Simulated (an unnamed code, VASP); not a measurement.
# Ca3F: VASP beside the unnamed code

```
Ca F
1.0
     4.51449    0.00000    0.00000
     0.00000    4.51449    0.00000
     0.00000    0.00000    4.46809
Ca F
3 1
Direct
  0.00000 0.50000 0.50000
  0.50000 0.00000 0.50000
  0.50000 0.50000 0.00000
  0.00000 0.00000 0.00000
```

Alike in both runs: task relaxation of cell and atoms; functional PBE; k mesh 4 × 4 × 4; occupations gaussian, width 0.1 eV; no spin polarisation.

|  | VASP | unnamed code |
| --- | --- | --- |
| version | VASP 6.6.1 | unnamed code |
| potentials or method | VASP PAW PBE potentials, release 64 (Ca_sv, F_h) | scalar-relativistic, plane waves, PAW |
| plane-wave cutoff (eV) | 1350 | 420 |
| valence electrons in the cell | 37 | 37 |

```csv
,VASP,unnamed code,unnamed code less VASP
"gap on the k mesh at the Fermi level, each at its own relaxed structure (eV)",none,none,-
relaxed volume (Å³/atom),34.39,35.05,+0.657
relaxed length of the cell vector where the two differ most in proportion (Å),5.921,5.972,+0.0510
```

A gap of «none» marks a metal or a gap that the smearing closes.

Noted on VASP's run: the volume moved by over 15 %.

Run times:

|  | VASP | unnamed code |
| --- | --- | --- |
| wall time | not given | 45 s |
| run on | 1 core | 1 thread |
| processor | Intel Xeon Platinum 8488C (Sapphire Rapids) | Arm Neoverse V2 |
| launch command | `mpirun -np 1 vasp_std > vasp.out` | `dft run input.yaml --threads 1 --pin off --max-ram 2560MiB --backend cpu --events-out ev --progress --plain --runs-dir out` |

Each run was timed once on a host shared with other jobs, which can slow it. The unnamed code's time covers its whole relaxation, of 17 steps. The unnamed code was a development build. These times show the scale of the cost.
